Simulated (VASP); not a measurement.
**Ta4P3 (a cell with a defect): single point with PBE**

Crystal: Ta4P3 (a cell with a defect).

```xyz
7
Lattice="-1.6248 1.5833 5.8434 3.3361 0.0595 0.0079 0.1190 6.4422 0.0030" Properties=species:S:1:pos:R:3 pbc="T T T"
Ta    0.0917    0.0529    0.0285
Ta   -1.5064    4.8626    5.7664
Ta    0.1651    4.9279    2.9953
Ta    0.1049    1.6001    2.9056
P     0.1630    3.3693    5.4840
P     1.8561    4.9071    0.0503
P     1.7918    3.3318    2.8943
```

```json
{
 "Program": "VASP 6.6.1",
 "Task": "single point",
 "Functional": "PBE",
 "Potentials or basis": "VASP PAW PBE potentials, release 64 (Ta_pv, P)",
 "Cutoff": "520 eV",
 "k mesh": "3 × 5 × 3",
 "Occupations": "fermi-dirac, width 0.1 eV",
 "Spin": "no spin polarisation"
}
```

```yaml
Pressure: 10.3 GPa
Largest_force: 3.101 eV/Å
```

Forces in eV/Å, atoms in the order of the input:
```
Ta  -0.193  1.059  0.950
Ta   0.759  0.688  1.093
Ta  -1.057  1.914  0.428
Ta   0.656 -1.074  0.287
P    0.056 -2.641 -1.626
P   -0.672  1.063 -0.408
P    0.451 -1.008 -0.725
```

Stress tensor (GPa, compression positive):
```
 25.25  -9.33  -0.48
 -9.33  18.21   1.22
 -0.48   1.22 -12.50
```

Levels at points of the mesh, in eV from the Fermi level:
| k point | band 28 | band 29 | band 30 | band 31 | band 32 | band 33 |
| --- | --- | --- | --- | --- | --- | --- |
| (0.00, 0.00, 0.00) | -0.60 | -0.10 | 0.22 | 0.81 | 1.08 | 1.22 |

Run time: 68 s on 1 thread of Intel(R) Xeon(R) 6975P-C (Granite Rapids) (shared host), peak memory 0.28 GiB.

Caveat: the k points lie up to 0.39 Å⁻¹ apart; spin-orbit coupling is left out, which moves the levels of the heavy elements.
